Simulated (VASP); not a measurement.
Write the native input for VASP 6.6.1 that does the following.

```
Task                   : single point
Functional             : PBEsol
Potentials or basis    : VASP PAW PBE potentials, release 64 (Ca_sv)
Cutoff                 : 500 eV
k mesh                 : 16 × 16 × 16
Occupations            : gaussian, width 0.15 eV
Spin                   : no spin polarisation
Dipole correction      : no
Further INCAR settings : ALGO = Normal; EDIFF = 1e-06; NBANDS = 11
```

The structure of Ca lies in POSCAR:

```
Ca
1.0
   -2.1840000000      2.1840000000      2.2400000000
    2.1840000000     -2.1840000000      2.2400000000
    2.1840000000      2.1840000000     -2.2400000000
Ca
1
Direct
    0.0000000000      0.0000000000      0.0000000000
```

This cell differs from its parent crystal: strain -0.025 along x and y, +0.000 along z.

These files were run (other wordings do the same):

INCAR

```
SYSTEM = Ca
PREC = Accurate
ENCUT = 500
EDIFF = 1E-6
ISMEAR = 0
SIGMA = 0.15
LREAL = .FALSE.
LASPH = .TRUE.
NELM = 120
ALGO = Normal
ISIF = 2
LWAVE = .FALSE.
LCHARG = .FALSE.
GGA = PS
NBANDS = 11
GGA_COMPAT = .FALSE.
```

KPOINTS

```
Automatic mesh
0
G
  16 16 16
  0 0 0
```

Potentials or basis: VASP PAW PBE potentials, release 64 (Ca_sv).

Launch:

```sh
$ cat potpaw_PBE.64/Ca_sv/POTCAR > POTCAR
$ mpirun -np 1 vasp_std > vasp.out
```

It gave:

The pressure is -0.9 GPa and the band gap on the k mesh is zero (bands 5 and 6 overlap by 0.38 eV).

Caveat: the cell differs from its parent crystal (strain -0.025 along x and y, +0.000 along z); the PAW data sets were made with another functional, which shifts forces and pressure a little.

Run time: 2.8 min on 1 thread of Intel(R) Xeon(R) Processor (Emerald Rapids), with other jobs on the host, peak memory 0.28 GiB.
